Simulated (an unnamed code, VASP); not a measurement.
## One calculation of WS2, two programs

```
CELL_PARAMETERS angstrom
3.24525 0.00000 0.00000
-1.62263 2.81047 0.00000
0.00000 0.00000 12.96181
ATOMIC_POSITIONS crystal
W 0.33333 0.66667 0.25000
W 0.66667 0.33333 0.75000
S 0.33333 0.66667 0.63130
S 0.66667 0.33333 0.13130
S 0.33333 0.66667 0.86870
S 0.66667 0.33333 0.36870
```

Alike in both runs: task single point; functional r2SCAN; k mesh 12 × 12 × 2; occupations gaussian, width 0.02 eV; no spin polarisation.

```csv
,VASP,unnamed code
version,VASP 6.6.1,unnamed code
potentials or method,"VASP PAW PBE potentials, release 64 (W_sv, S)","scalar-relativistic, plane waves, PAW"
plane-wave cutoff (eV),520,500
valence electrons in the cell,52,52
```

VASP gave:

| Property | Result |
| --- | --- |
| gap on the k mesh at the Fermi level (eV) | 0.93 |
| pressure (GPa) | -3.5 |
| traceless stress, the component that is largest in VASP (GPa) | 3.59 |
| rms of the force components (eV/Å) | 0.008 |

Q: Estimate the unnamed code's values.

A: gap on the k mesh at the Fermi level (eV): 0.91; pressure (GPa): -3.6; traceless stress, the component that is largest in VASP (GPa): 3.64; rms of the force components (eV/Å): 0.000.

VASP's potentials were made for PBE, not for r2SCAN. Atom by atom the forces differ by 0.008 eV/Å (rms over components).

Spin-orbit coupling is off throughout.

Time and hardware:

|  | VASP | unnamed code |
| --- | --- | --- |
| wall time | not given | 25 s |
| run on | 1 core | 1 thread |
| processor | Intel Xeon 6975P-C (Granite Rapids) | Arm Neoverse V1 |
| launch command | `mpirun -np 1 vasp_std > vasp.out` | `dft run input.yaml --threads 1 --pin off --max-ram 2560MiB --backend cpu --events-out ev --progress --plain --runs-dir out` |

Each run was timed once on a shared host, so it is rough. A run may also have computed things that aren't shown. The unnamed code was a development build.
